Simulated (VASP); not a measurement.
The system is NaH.

```
CELL_PARAMETERS angstrom
0.00000 2.59692 2.59692
2.59692 0.00000 2.59692
2.59692 2.59692 0.00000
ATOMIC_POSITIONS crystal
Na 0.00000 0.00000 0.00000
H 0.25000 0.25000 0.25000
```

Base run:

| Quantity | Value |
| --- | --- |
| Program | VASP 6.6.1 |
| Functional | PBE |
| Potentials or basis | VASP PAW PBE potentials, release 64 (Na_pv, H) |
| Cutoff | 500 eV |
| k mesh | 8 × 8 × 8 |
| Occupations | gaussian, width 0.01 eV |
| Spin | no spin polarisation |

Its results: band gap on the k mesh 3.61 eV (least direct gap 4.32 eV); pressure 0.2 GPa.

Problem. The run is repeated on the same cell with these changes: functional from PBE to r2SCAN; cutoff from 500 eV to 550 eV; k mesh from 8 × 8 × 8 to 4 × 4 × 4. What comes out?

Solution. Band gap on the k mesh 4.05 eV (least direct gap 4.74 eV); pressure -0.1 GPa.

Several settings changed at once.

Caveats: some runs use coarse meshes; the structure was generated, so it needn't be the stable form of NaH; the PAW data sets were made with another functional, which shifts forces and pressure a little (at least some runs).

A k mesh can miss the band edges.

Wall times with 2 atoms in the input: PBE single point, 17 s; r2SCAN single point, 25 s. They ran on one MPI rank of AMD EPYC 7R43 (Zen 3). Launch command: `mpirun -np 1 vasp_std > vasp.out`. This isn't a like-for-like benchmark. The hosts were shared with other jobs.
